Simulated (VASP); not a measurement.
Runs of VASP 6.6.1 on Ag. The structure is that of space group I4/mmm (No. 139), or close to it. The cells are those of the table. 

```tsv
cell	further INCAR settings	gap on the mesh (eV)	pressure (GPa)
a = 2.953, b = 2.953, c = 3.981 Å, 2 atoms	ALGO = Fast; EDIFF = 1e-06; NBANDS = 18	none	-4.6
a = 2.953, b = 2.953, c = 3.868 Å, 2 atoms	ALGO = Fast; EDIFF = 1e-06; NBANDS = 18	none	-1.6
a = 2.996, b = 2.996, c = 3.945 Å, 2 atoms	ALGO = Fast; EDIFF = 1e-07; NBANDS = 18	none	(a)
a = 2.996, b = 2.996, c = 3.777 Å, 2 atoms	ALGO = Fast; EDIFF = 1e-07; NBANDS = 18	none	-1.9
```

Alike in all rows: task single point; level PBEsol; potentials or basis VASP PAW PBE potentials, release 64 (Ag); no spin polarisation; k mesh 18 × 18 × 14; cutoff (eV) 520; smearing gaussian 0.1 eV.

Q: Fill in the values left out.

A: (a) -6.2.

Caveats: the PAW data sets were made with another functional, which shifts forces and pressure a little; the cell stands under tension (at least some runs).

A k mesh can miss the band edges, and the runs leave out spin-orbit coupling on Ag.

A gap of «none» marks levels without a gap at the run's occupations.

Time and hardware: 4 timed runs behind this (PBEsol single point; inputs of 2 atoms) took 56 to 66 s of wall time each, on one MPI rank of Intel Xeon 6975P-C (Granite Rapids). Launch command: `mpirun -np 1 vasp_std > vasp.out`. The hosts were shared with other jobs, which can slow a run.
